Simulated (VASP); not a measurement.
## Au: single point with PBEsol

Crystal: Au.

```
Au
1.0
     1.41131   -2.55593    0.00000
     1.41131    2.55593    0.00000
     0.00000    0.00000    4.89317
Au
2
Direct
  0.55904 0.22839 0.25000
  0.33467 0.66533 0.75000
```

This cell differs from its parent crystal: atom 1 (Au) moved by (-0.300, +0.000) A along x and z.

| Item | Value |
| --- | --- |
| Program | VASP 6.6.1 |
| Task | single point |
| Functional | PBEsol |
| Potentials or basis | VASP PAW PBE potentials, release 64 (Au) |
| Cutoff | 520 eV |
| k mesh | 20 × 20 × 10 |
| Occupations | gaussian, width 0.15 eV |
| Spin | no spin polarisation |

```yaml
Pressure: -4.8 GPa
Largest_force: 0.164 eV/Å
Band_gap_on_the_k_mesh: zero (bands 11 and 12 overlap by 6.44 eV)
```

Forces on the atoms (eV/Å):
```
Au   0.121  0.110  0.000
Au  -0.121 -0.110  0.000
```

Stress tensor (GPa, compression positive):
```
-3.87  0.50  0.00
 0.50 -6.17  0.00
 0.00  0.00 -4.51
```

Levels at points of the mesh, in eV from the Fermi level:
| k point | band 7 | band 8 | band 9 | band 10 | band 11 | band 12 | band 13 | band 14 | band 15 | band 16 |
| --- | --- | --- | --- | --- | --- | --- | --- | --- | --- | --- |
| (0.00, 0.00, 0.00) | -3.73 | -3.70 | -2.85 | -2.55 | -1.79 | -1.05 | 2.49 | 14.52 | 15.57 | 16.31 |
| (0.50, 0.00, 0.00) | -2.75 | -1.92 | -1.68 | -1.66 | 0.00 | 2.10 | 5.23 | 6.01 | 7.85 | 10.10 |
| (0.00, 0.50, 0.00) | -3.75 | -2.08 | -1.80 | -1.54 | 1.01 | 1.36 | 6.37 | 6.64 | 8.66 | 10.13 |
| (0.50, 0.50, 0.00) | -3.58 | -2.12 | -1.80 | -1.67 | 0.24 | 1.29 | 5.31 | 6.81 | 6.92 | 11.10 |
| (0.00, 0.00, 0.50) | -4.04 | -4.04 | -2.65 | -2.65 | -2.45 | -2.45 | 10.19 | 10.19 | 15.00 | 15.00 |
| (0.50, 0.00, 0.50) | -2.77 | -2.77 | -1.65 | -1.65 | 1.23 | 1.23 | 3.63 | 3.63 | 12.90 | 12.90 |
| (0.00, 0.50, 0.50) | -1.88 | -1.88 | -1.56 | -1.56 | 0.24 | 0.24 | 4.29 | 4.29 | 12.43 | 12.43 |
| (0.50, 0.50, 0.50) | -2.17 | -2.17 | -1.72 | -1.72 | 0.30 | 0.30 | 3.50 | 3.50 | 12.56 | 12.56 |

It took 11 min on 1 thread of AMD EPYC 7R43 64-Core Processor (Zen 3) (shared host), peak memory 0.63 GiB.

Caveat: the cell differs from its parent crystal (atom 1 (Au) moved by (-0.300, +0.000) A along x and z); the cell stands under tension; the PAW data sets were made with another functional, which shifts forces and pressure a little; spin-orbit coupling is left out, which moves the levels of the heavy elements.
